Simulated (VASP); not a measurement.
A run of VASP 6.6.1 is set up as follows.

The input INCAR:

```
SYSTEM = SnO2
PREC     = Accurate       ! precision mode
ENCUT    = 520            ! plane-wave cutoff, eV
EDIFF    = 1E-7           ! SCF threshold, eV
ISMEAR   = 0              ! smearing method
SIGMA    = 0.05           ! smearing width, eV
LREAL    = .FALSE.        ! projectors in reciprocal space
LASPH    = .TRUE.         ! aspherical terms in the spheres
NELM     = 80             ! most SCF steps
ALGO     = Normal         ! electronic algorithm
ISIF     = 2              ! what is computed and relaxed
LWAVE    = .FALSE.        ! write WAVECAR
LCHARG   = .TRUE.         ! write CHGCAR
GGA      = PE             ! functional
LELF     = .TRUE.         ! ELF
LVHAR    = .TRUE.       
NBANDS   = 20             ! bands
```

Contents of KPOINTS:

```
regular mesh
0
G
  12 12 12
  0 0 0
```

POSCAR

```
SnO2
1.0
    1.6976000000      0.9801098170      4.5248000000
   -1.6976000000      0.9801098170      4.5248000000
    0.0000000000     -1.9602196339      4.5248000000
Sn O
1 2
Direct
    0.5000000000      0.5000000000      0.5000000000
    0.2348826742      0.2348826742      0.2348826742
    0.7651173258      0.7651173258      0.7651173258
```

Potentials or basis: VASP PAW PBE potentials, release 64 (Sn_d, O).

Launch:

```sh
$ cat potpaw_PBE.64/Sn_d/POTCAR potpaw_PBE.64/O/POTCAR > POTCAR
$ mpirun -np 1 vasp_std > vasp.out
```

Estimate the pressure.

-8.3 GPa.

Predict the largest force.

0.140 eV/Å.

Forces on the atoms (eV/Å):
```
Sn   0.000  0.000  0.000
O    0.000  0.000  0.140
O    0.000  0.000 -0.140
```

Caveat: the stress differs along the axes, from -12 to -0 GPa.

The PBE single point behind this (3 atoms in its input) took 2.1 min of wall time on one MPI rank of Intel Xeon 6975P-C (Granite Rapids). The host was shared with other jobs.
